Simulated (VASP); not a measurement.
# ZnS (F-43m) in VASP: notebook, part 2 of 2

VASP 6.6.1. Earlier steps stand in the parts before.

## (3) Single point, PBE (19.76 Å³/atom)

This run uses another cell than the first one, of 19.76 Å³/atom.

Input file INCAR:

```
PREC     = Accurate       # precision mode
ENCUT    = 500            # plane-wave cutoff, eV
EDIFF    = 1E-6           # SCF threshold, eV
ISMEAR   = 0              # smearing method
SIGMA    = 0.01           # smearing width, eV
LREAL    = False          # projectors in reciprocal space
LASPH    = True           # aspherical terms in the spheres
NELM     = 120            # most SCF steps
ALGO     = Normal         # electronic algorithm
ISIF     = 2              # what is computed and relaxed
LWAVE    = False          # write WAVECAR
LCHARG   = True           # write CHGCAR
GGA      = PE             # functional
LELF     = True           # ELF
LVHAR    = True         
NBANDS   = 16             # bands
GGA_COMPAT= False
```

Input file KPOINTS:

```
regular mesh
0
Gamma
  10 10 10
```

Input file POSCAR:

```
ZnS
1.0
    0.0000000000      2.7035304499      2.7035304499
    2.7035304499      0.0000000000      2.7035304499
    2.7035304499      2.7035304499      0.0000000000
Zn S
1 1
Direct
    0.2500000000      0.2500000000      0.2500000000
    0.0000000000      0.0000000000      0.0000000000
```

Potentials or basis: VASP PAW PBE potentials, release 64 (Zn, S).

Started as:

```console
> cat potpaw_PBE.64/Zn/POTCAR potpaw_PBE.64/S/POTCAR > POTCAR
> mpirun -np 1 vasp_std > vasp.out
```

OUTCAR:

```text
PREC = Accurate
   ENCUT = 500
   EDIFF = 1E-6
   ISMEAR = 0
   LREAL = False
   LASPH = True
   NELM = 120
   ISIF = 2
   GGA = PE

 ion  position               nearest neighbor table
   1  0.250  0.250  0.250-   2 2.34   2 2.34   2 2.34   2 2.34
   2  0.000  0.000  0.000-   1 2.34   1 2.34   1 2.34   1 2.34

  LATTYP: Found a face centered cubic cell.
 ALAT       =     5.4070608998

  Lattice vectors:

 A1 = (   0.0000000000,   2.7035304499,   2.7035304499)
 A2 = (   2.7035304499,   0.0000000000,   2.7035304499)
 A3 = (   2.7035304499,   2.7035304499,   0.0000000000)

Analysis of symmetry for initial positions (statically):
=====================================================================
 Subroutine PRICEL returns:
 Original cell was already a primitive cell.

 Routine SETGRP: Setting up the symmetry group for a
 face centered cubic supercell.

 Subroutine GETGRP returns: Found 24 space group operations
 (whereof 24 operations were pure point group operations)
 out of a pool of 48 trial point group operations.

The static configuration has the point symmetry T_d .

Analysis of symmetry for dynamics (positions and initial velocities):
=====================================================================
 Subroutine PRICEL returns:
 Original cell was already a primitive cell.

 Routine SETGRP: Setting up the symmetry group for a
 face centered cubic supercell.

 Subroutine GETGRP returns: Found 24 space group operations
 (whereof 24 operations were pure point group operations)
 out of a pool of 48 trial point group operations.

The dynamic configuration has the point symmetry T_d .

 Subroutine INISYM returns: Found 24 space group operations
 (whereof 24 operations are pure point group operations),
 and found     1 'primitive' translations

----------------------------------------------------------------------------------------

                                     Primitive cell

  volume of cell :      39.5206

  direct lattice vectors                    reciprocal lattice vectors
     0.000000000  2.703530450  2.703530450    -0.184943358  0.184943358  0.184943358
     2.703530450  0.000000000  2.703530450     0.184943358 -0.184943358  0.184943358
     2.703530450  2.703530450  0.000000000     0.184943358  0.184943358 -0.184943358

  length of vectors
     3.823369429  3.823369429  3.823369429     0.320331293  0.320331293  0.320331293

  position of ions in fractional coordinates (direct lattice)
     0.250000000  0.250000000  0.250000000
     0.000000000  0.000000000  0.000000000

  ion indices of the primitive-cell ions
   primitive index   ion index
                 1           1
                 2           2

----------------------------------------------------------------------------------------

 KPOINTS: regular mesh

Automatic generation of k-mesh.
 Grid dimensions read from file:
 generate k-points for:   10   10   10

 Generating k-lattice:

  Cartesian coordinates                     Fractional coordinates (reciprocal lattice)
    -0.018494336  0.018494336  0.018494336     0.100000000  0.000000000  0.000000000
     0.018494336 -0.018494336  0.018494336     0.000000000  0.100000000  0.000000000
     0.018494336  0.018494336 -0.018494336     0.000000000  0.000000000  0.100000000

  Length of vectors
     0.032033129  0.032033129  0.032033129

  Shift w.r.t. Gamma in fractional coordinates (k-lattice)
     0.000000000  0.000000000  0.000000000

 Subroutine IBZKPT returns following result:
 ===========================================

 Found     47 irreducible k-points:

 Following reciprocal coordinates:
            Coordinates               Weight
  0.000000  0.000000  0.000000      1.000000
  0.100000  0.000000  0.000000      8.000000
  0.200000  0.000000  0.000000      8.000000
  0.300000  0.000000  0.000000      8.000000
  0.400000  0.000000  0.000000      8.000000
  0.500000  0.000000  0.000000      4.000000
[... 16 lines left out ...]
  0.300000  0.300000  0.000000      6.000000
  0.400000  0.300000  0.000000     24.000000
 [... further k-points ...]
   k-points           NKPTS =     47   k-points in BZ     NKDIM =     47   number of bands    NBANDS=     16
   number of dos      NEDOS =    301   number of ions     NIONS =      2
   total plane-waves  NPLWV =  21952
   dimension x,y,z NGX =    28 NGY =   28 NGZ =   28
   dimension x,y,z NGXF=    56 NGYF=   56 NGZF=   56
   ions per type =               1   1
   NGX,Y,Z   is equivalent  to a cutoff of  12.17, 12.17, 12.17 a.u.
   NGXF,Y,Z  is equivalent  to a cutoff of  24.35, 24.35, 24.35 a.u.
 SYSTEM =  unknown system
   PREC   = accura    normal or accurate (medium, high low for compatibility)
   ISTART =      0    job   : 0-new  1-cont  2-samecut
   ICHARG =      2    charge: 1-file 2-atom 10-const
   ISPIN  =      1    spin polarized calculation?
   LNONCOLLINEAR =      F non collinear calculations
   LSORBIT =      F    spin-orbit coupling
   LASPH  =      T    aspherical Exc in radial PAW
   ENCUT  =  500.0 eV  36.75 Ry    6.06 a.u.   6.97  6.97  6.97*2*pi/ulx,y,z
   NELM   =    120;   NELMIN=  2; NELMDL= -5     # of ELM steps
   EDIFF  = 0.1E-05   stopping-criterion for ELM
   LREAL  =      F    real-space projection
   EDIFFG = 0.1E-04   stopping-criterion for IOM
   NSW    =      0    number of steps for IOM
   IBRION =     -1    ionic relax: 0-MD 1-quasi-New 2-CG
   NFREE  =      0    steps in history (QN), initial steepest desc. (CG)
   ISIF   =      2    stress and relaxation
   ISYM   =      2    0-nonsym 1-usesym 2-fastsym
   POTIM  = 0.5000    time-step for ionic-motion
   TEBEG  =    0.0;   TEEND  =   0.0 temperature during run
   PSTRESS=    0.0 pullay stress
   NELECT =      18.0000    total number of electrons
   NUPDOWN=      -1.0000    fix difference up-down
   EMIN   =  10.00;   EMAX   =-10.00  energy-range for DOS
   EFERMI =   0.00;   METHOD = LEGACY
   ISMEAR =     0;   SIGMA  =   0.01  broadening in eV -4-tet -1-fermi 0-gaus
   EFERMI_NEDOS =   21; number of points for ismear=-14 and -15
   IALGO  =     38    algorithm
   IMIX   =      4    mixing-type and parameters
     AMIX     =   0.40;   BMIX     =  1.00
     AMIX_MAG =   1.60;   BMIX_MAG =  1.00
  volume/ion in A,a.u.               =      19.76       133.35
  Fermi-wavevector in a.u.,A,eV,Ry     =   1.259576  2.380254 21.586077  1.586532
  Thomas-Fermi vector in A             =   2.393129
   LORBIT       =      0    0 simple, 1 ext, 2 COOP (PROOUT), +10 PAW based schemes
   GGA     = PE    functional components
   LHFCALC =     F    Hartree Fock is set to
   AEXX    =    0.0000 exact exchange contribution
   IVDW    =     0    specifies the selected vdW correction
   LEPSILON=     F    determine dielectric tensor
   LRPA    =     F    only Hartree local field effects (RPA)
 non-spin polarized calculation
 Gauss-broadening in eV      SIGMA  =   0.01
  energy-cutoff  :      500.00
  volume of cell :       39.52
 maximum number of plane-waves:      1018
   NGX = 13   NGY = 13   NGZ = 13

 number of electron      17.9999999 magnetization

 Free energy of the ion-electron system (eV)
  ---------------------------------------------------
  ext. energy  EPLUGINS =         0.00000000
  ---------------------------------------------------
  free energy    TOTEN  =        -6.84782186 eV

  energy without entropy =       -6.84782186  energy(sigma->0) =       -6.84782186

 E-fermi :   2.1355     XC(G=0):  -9.6224

 val. band max:        2.0909526832   @ k =   0.0000   0.0000   0.0000
 cond. band min:       4.1975203056   @ k =   0.0000   0.0000   0.0000
 fundamental gap:      2.1065676224
 Fermi energy:         2.1354506464

 k-point     1 :       0.0000    0.0000    0.0000
  band No.  band energies     occupation
      1     -11.0376      2.00000
      2      -4.2414      2.00000
      3      -4.2414      2.00000
      4      -4.2414      2.00000
      5      -3.7452      2.00000
      6      -3.7452      2.00000
[... 8 lines left out ...]
     15      13.8519      0.00000
     16      13.9520      0.00000
[... 419 lines left out ...]
 k-point    24 :       0.4000    0.3000    0.0000
  band No.  band energies     occupation
      1     -10.0820      2.00000
      2      -4.2557      2.00000
      3      -3.9969      2.00000
      4      -3.9876      2.00000
      5      -3.7202      2.00000
      6      -3.6885      2.00000
[... 8 lines left out ...]
     15      15.4597      0.00000
     16      17.9338      0.00000

 [... further k-points ...]

------------------------ aborting loop because EDIFF is reached ----------------------------------------

  FORCE on cell =-STRESS in cart. coord.  units (eV):
  Direction    XX          YY          ZZ          XY          YZ          ZX
  --------------------------------------------------------------------------------------
  -------------------------------------------------------------------------------------
  Total        0.3997912      0.3997912      0.3997912      0.0000000      0.0000000      0.0000000
  in kB       16.2076493     16.2076493     16.2076493      0.0000000      0.0000000      0.0000000
  external PRESSURE =      16.2076493 kB  Pullay stress =       0.0000000 kB

 VOLUME and BASIS-vectors are now :
 -----------------------------------------------------------------------------
  energy-cutoff  :      500.00
  volume of cell :       39.52
      direct lattice vectors                 reciprocal lattice vectors
     0.000000000  2.703530450  2.703530450    -0.184943358  0.184943358  0.184943358
     2.703530450  0.000000000  2.703530450     0.184943358 -0.184943358  0.184943358
     2.703530450  2.703530450  0.000000000     0.184943358  0.184943358 -0.184943358

 POSITION                                       TOTAL-FORCE (eV/Angst)
 -----------------------------------------------------------------------------------
      1.35177      1.35177      1.35177         0.000000      0.000000      0.000000
      0.00000      0.00000      0.00000        -0.000000     -0.000000     -0.000000
 -----------------------------------------------------------------------------------
    total drift:                               -0.000000     -0.000000     -0.000000

  FREE ENERGIE OF THE ION-ELECTRON SYSTEM (eV)
  ---------------------------------------------------
  free  energy   TOTEN  =        -6.8478218584 eV

  energy  without entropy=       -6.8478218584  energy(sigma->0) =       -6.84782186
```

Wall time 22 s (1 thread of Intel Xeon 8481C, shared host); peak memory 0.17 GiB.

Results:

```yaml
Free_energy: -6.8478 eV
Pressure: 1.6 GPa
Band_gap_on_the_k_mesh: 2.11 eV
```

Levels at points of the mesh, in eV from the valence-band top:
```
           k point  band 7  band 8  band 9  band 10  band 11  band 12
(0.00, 0.00, 0.00)    0.00    0.00    0.00     2.11     6.40     6.40
(0.50, 0.00, 0.00)   -5.28   -0.86   -0.86     3.31     6.93     6.93
(0.50, 0.50, 0.00)   -4.55   -2.21   -2.21     3.41     4.07    10.97
```

## (4) Single point, PBE (18.35 Å³/atom)

This run uses another cell than the first one, of 18.35 Å³/atom.

Input file INCAR:

```
SYSTEM = ZnS
ALGO = Normal ; EDIFF = 1E-6
ENCUT = 500 ; GGA = PE
GGA_COMPAT = .FALSE. ; ISIF = 2
ISMEAR = 0 ; LASPH = .TRUE.
LCHARG = .FALSE. ; LREAL = .FALSE.
LWAVE = .FALSE. ; NBANDS = 16
NELM = 120 ; PREC = Accurate
SIGMA = 0.02
```

Input file KPOINTS:

```
k-points
0
G
  10 10 10
  0 0 0
```

Input file POSCAR:

```
ZnS
1.0
    0.0000000000      2.6375641889      2.6375641889
    2.6375641889      0.0000000000      2.6375641889
    2.6375641889      2.6375641889      0.0000000000
Zn S
1 1
Direct
    0.2500000000      0.2500000000      0.2500000000
    0.0000000000      0.0000000000      0.0000000000
```

Started as:

```console
> cat potpaw_PBE.64/Zn/POTCAR potpaw_PBE.64/S/POTCAR > POTCAR
> mpirun -np 1 vasp_std > vasp.out
```

Wall time 18 s (1 thread of Intel Xeon 8481C, shared host); peak memory 0.17 GiB.

The run converged. Its results:

```
Free energy            : -6.7637 eV
Pressure               : 8.2 GPa
Band gap on the k mesh : 2.44 eV
```

Levels at points of the mesh, in eV from the valence-band top:
```csv
k point,band 5,band 6,band 7,band 8,band 9,band 10,band 11,band 12,band 13,band 14
"(0.00, 0.00, 0.00)",-6.07,-6.07,0.00,0.00,0.00,2.44,6.33,6.33,6.33,11.84
"(0.50, 0.00, 0.00)",-6.03,-5.88,-5.75,-0.98,-0.98,3.45,6.87,6.87,9.14,12.52
"(0.50, 0.50, 0.00)",-5.98,-5.83,-4.85,-2.49,-2.49,3.23,4.05,11.52,12.46,12.46
```

Caveat: the cell stands under pressure. As with any semilocal functional, this PBE gap is likely too small.

## (5) Single point, PBE

This run uses another cell than the first one, of 20.16 Å³/atom.

Input file INCAR:

```
PREC     = Accurate       # precision mode
ENCUT    = 500            # plane-wave cutoff, eV
EDIFF    = 1E-6           # SCF threshold, eV
ISMEAR   = 0              # smearing method
SIGMA    = 0.02           # smearing width, eV
LREAL    = F              # projectors in reciprocal space
LASPH    = T              # aspherical terms in the spheres
NELM     = 120            # most SCF steps
ALGO     = Normal         # electronic algorithm
ISIF     = 2              # what is computed and relaxed
LWAVE    = F              # write WAVECAR
LCHARG   = T              # write CHGCAR
GGA      = PE             # functional
LELF     = T              # ELF
LVHAR    = T            
NBANDS   = 16             # bands
GGA_COMPAT= F
```

Input file KPOINTS:

```
Automatic mesh
0
Gamma
  8 8 8
```

Input file POSCAR:

```
ZnS
1.0
    0.0000000000      2.7217981017      2.7217981017
    2.7217981017      0.0000000000      2.7217981017
    2.7217981017      2.7217981017      0.0000000000
Zn S
1 1
Direct
    0.2500000000      0.2500000000      0.2500000000
    0.0000000000      0.0000000000      0.0000000000
```

Started as:

```console
> cat potpaw_PBE.64/Zn/POTCAR potpaw_PBE.64/S/POTCAR > POTCAR
> mpirun -np 1 vasp_std > vasp.out
```

Run time: 14 s. Hardware: 1 thread of Intel Xeon 8481C, shared host; peak memory 0.16 GiB.

It converged, with:

| Property | Result |
| --- | --- |
| Free energy | -6.8521 eV |
| Pressure | 0.1 GPa |
| Band gap on the k mesh | 2.02 eV |

Levels at points of the mesh, in eV from the valence-band top:
```
           k point  band 6  band 7  band 8  band 9  band 10  band 11  band 12  band 13
(0.00, 0.00, 0.00)   -5.78    0.00    0.00    0.00     2.02     6.41     6.41     6.41
(0.50, 0.00, 0.00)   -5.59   -5.15   -0.83   -0.83     3.27     6.94     6.94     8.79
(0.50, 0.50, 0.00)   -5.57   -4.47   -2.14   -2.14     3.46     4.07    10.83    11.82
```

## (6) Single point, PBE (19.56 Å³/atom)

This run uses another cell than the first one, of 19.56 Å³/atom.

Input file INCAR:

```
  PREC = Accurate
  ENCUT = 500
  EDIFF = 1E-6
  ISMEAR = 0
  SIGMA = 0.02
  LREAL = F
  LASPH = T
  NELM = 120
  ALGO = Normal
  ISIF = 2
  LWAVE = F
  LCHARG = F
  GGA = PE
  NBANDS = 16
  GGA_COMPAT = F
```

Input file KPOINTS:

```
Automatic mesh
0
Gamma
  10 10 10
```

Input file POSCAR:

```
ZnS
1.0
    0.0000000000      2.6943033117      2.6943033117
    2.6943033117      0.0000000000      2.6943033117
    2.6943033117      2.6943033117      0.0000000000
Zn S
1 1
Direct
    0.2500000000      0.2500000000      0.2500000000
    0.0000000000      0.0000000000      0.0000000000
```

Potentials or basis: VASP PAW PBE potentials, release 64 (Zn, S).

Started as:

```console
> cat potpaw_PBE.64/Zn/POTCAR potpaw_PBE.64/S/POTCAR > POTCAR
> mpirun -np 1 vasp_std > vasp.out
```

Wall time 15 s (1 thread of Intel Xeon 8481C, shared host); peak memory 0.17 GiB.

It converged, with:

```
Free energy            : -6.8427 eV
Pressure               : 2.4 GPa
Band gap on the k mesh : 2.15 eV
```

Levels at points of the mesh, in eV from the valence-band top:
| k point | band 5 | band 6 | band 7 | band 8 | band 9 | band 10 | band 11 | band 12 | band 13 | band 14 |
| --- | --- | --- | --- | --- | --- | --- | --- | --- | --- | --- |
| (0.00, 0.00, 0.00) | -5.87 | -5.87 | 0.00 | 0.00 | 0.00 | 2.15 | 6.39 | 6.39 | 6.39 | 11.77 |
| (0.50, 0.00, 0.00) | -5.83 | -5.66 | -5.35 | -0.88 | -0.88 | 3.33 | 6.92 | 6.92 | 8.91 | 12.21 |
| (0.50, 0.50, 0.00) | -5.79 | -5.65 | -4.59 | -2.25 | -2.25 | 3.39 | 4.07 | 11.04 | 12.03 | 12.03 |

PBE gaps usually lie below the measured ones, often by a third to a half.

## (7) Overview

| cell | k mesh | smearing | gap on the mesh (eV) | pressure (GPa) |
| --- | --- | --- | --- | --- |
| a = 3.771 Å, angles 60.0°, 2 atoms | 10 × 10 × 10 | gaussian 0.02 eV | 2.29 | 5.1 |
| a = 3.823 Å, angles 60.0°, 2 atoms | 10 × 10 × 10 | gaussian 0.01 eV | 2.11 | 1.6 |
| a = 3.730 Å, angles 60.0°, 2 atoms | 10 × 10 × 10 | gaussian 0.02 eV | 2.44 | 8.2 |
| a = 3.849 Å, angles 60.0°, 2 atoms | 8 × 8 × 8 | gaussian 0.02 eV | 2.02 | 0.1 |
| a = 3.810 Å, angles 60.0°, 2 atoms | 10 × 10 × 10 | gaussian 0.02 eV | 2.15 | 2.4 |

Alike in all rows: task single point; level PBE; potentials or basis VASP PAW PBE potentials, release 64 (Zn, S); no spin polarisation; cutoff (eV) 500.

Caveats: the cell stands under pressure (at least some runs).

Absolute energies hang on the potentials; compare differences alone.

## (8) Against experiment

Step 5. A measured gap of ZnS is 3.85 eV (direct; 19 K; quoted in “Electronic, vibrational, and thermodynamic properties of ZnS (zincblende and rocksalt structure)”, 2009, arxiv:0911.5022); the calculated 2.02 eV misses it by -1.83 eV. The value is that of PBE, without temperature or zero-point motion. Semilocal functionals fall short of measured gaps as a rule.
